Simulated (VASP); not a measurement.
Set up this calculation in VASP 6.6.1, as the native input.

- Task: single point
- Functional: PBE
- Potentials or basis: VASP PAW PBE potentials, release 64 (Cr_pv, O, Se)
- Cutoff: 520 eV
- k mesh: 6 × 6 × 1
- Occupations: fermi-dirac, width 0.02 eV
- Spin: no spin polarisation
- Dipole correction: yes
- Further INCAR settings: ALGO = Normal; EDIFF = 1e-06; NBANDS = 19; NELMDL = -8

The structure of CrSeO lies in POSCAR:

```
CrSeO
1.0
    3.0216951281      0.0000000000      0.0000000000
   -1.5108475640      2.6168647435      0.0000000000
    0.0000000000      0.0000000000     29.2326615688
Cr O Se
1 1 1
Direct
    0.0000000000      0.0000000000      0.3193333038
    0.3333333333      0.6666666667      0.3447612051
    0.6666666667      0.3333333333      0.2595299081
```

The input as run:

INCAR

```
SYSTEM = CrSeO
ALGO = Normal
DIPOL = 0.5 0.5 0.308
EDIFF = 1E-6
ENCUT = 520
GGA = PE
GGA_COMPAT = .FALSE.
IDIPOL = 3
ISIF = 2
ISMEAR = -1
LASPH = .TRUE.
LCHARG = .TRUE.
LDIPOL = .TRUE.
LELF = .TRUE.
LREAL = .FALSE.
LVACPOTAV = .TRUE.
LVHAR = .TRUE.
LWAVE = .FALSE.
NBANDS = 19
NELM = 120
NELMDL = -8
PREC = Accurate
SIGMA = 0.02
```

KPOINTS

```
k-points
0
G
  6 6 1
  0 0 0
```

Potentials or basis: VASP PAW PBE potentials, release 64 (Cr_pv, O, Se).

Command:

```console
$ cat potpaw_PBE.64/Cr_pv/POTCAR potpaw_PBE.64/O/POTCAR potpaw_PBE.64/Se/POTCAR > POTCAR
$ mpirun -np 1 vasp_std > vasp.out
```

Results of the run:

```
Largest force          : 0.459 eV/Å
Band gap on the k mesh : zero (bands 12 and 13 overlap by 0.65 eV)
```

Caveat: the k points lie up to 0.40 Å⁻¹ apart, too coarse for converged energies and pressures of a metal; the run has no spin polarisation; semilocal functionals often make such compounds metallic where correlation or magnetic order opens a gap, which also shifts bond lengths.

It took 86 s on 1 thread of Intel(R) Xeon(R) Processor (Emerald Rapids), on a shared host, peak memory 0.36 GiB.
